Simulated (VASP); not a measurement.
Here is a VASP 6.6.1 calculation.

File INCAR:

```
ALGO = Normal
EDIFF = 1E-6
ENCUT = 500
GGA = PS
GGA_COMPAT = F
ISIF = 2
ISMEAR = 1
LASPH = T
LCHARG = T
LORBIT = 11
LORBMOM = T
LREAL = F
LSORBIT = T
LVHAR = T
LWAVE = F
MAGMOM = 0 0 0 0 0 0 0 0 0 0 0 0
NBANDS = 69
NELM = 200
PREC = Accurate
SIGMA = 0.15
```

File KPOINTS:

```
k-points
0
Gamma
  5 5 5
```

File POSCAR:

```
GaGe3
1.0
    4.2784660000      0.0000000000      0.0000000000
    0.0000000000      4.2784660000      0.0000000000
    0.0000000000      0.0000000000      4.2784660000
Ga Ge
1 3
Direct
    0.0000000000      0.0000000000      0.0000000000
    0.0000000000      0.5000000000      0.5000000000
    0.5000000000      0.0000000000      0.5000000000
    0.5000000000      0.5000000000      0.0000000000
```

Potentials or basis: VASP PAW PBE potentials, release 64 (Ga_d, Ge_d).

Command:

```sh
$ cat potpaw_PBE.64/Ga_d/POTCAR potpaw_PBE.64/Ge_d/POTCAR > POTCAR
$ mpirun -np 1 vasp_ncl > vasp.out
```

Q: Estimate the net moment.

A: 0.00 μB per cell.

Q: What does it give for the pressure?

A: -4.0 GPa.

Moments on the atoms (μB; x, y, z):
```
Ga  0.00 0.00 0.00
Ge  0.00 0.00 0.00
Ge  0.00 0.00 0.00
Ge  0.00 0.00 0.00
```

Caveat: the cell stands under tension; the PAW data sets were made with another functional, which shifts forces and pressure a little.

The PBEsol single point with spin-orbit coupling behind this (4 atoms in its input) needed 1.7 min on one MPI rank of Intel Xeon 8481C. The host was shared with other jobs, which can slow a run.
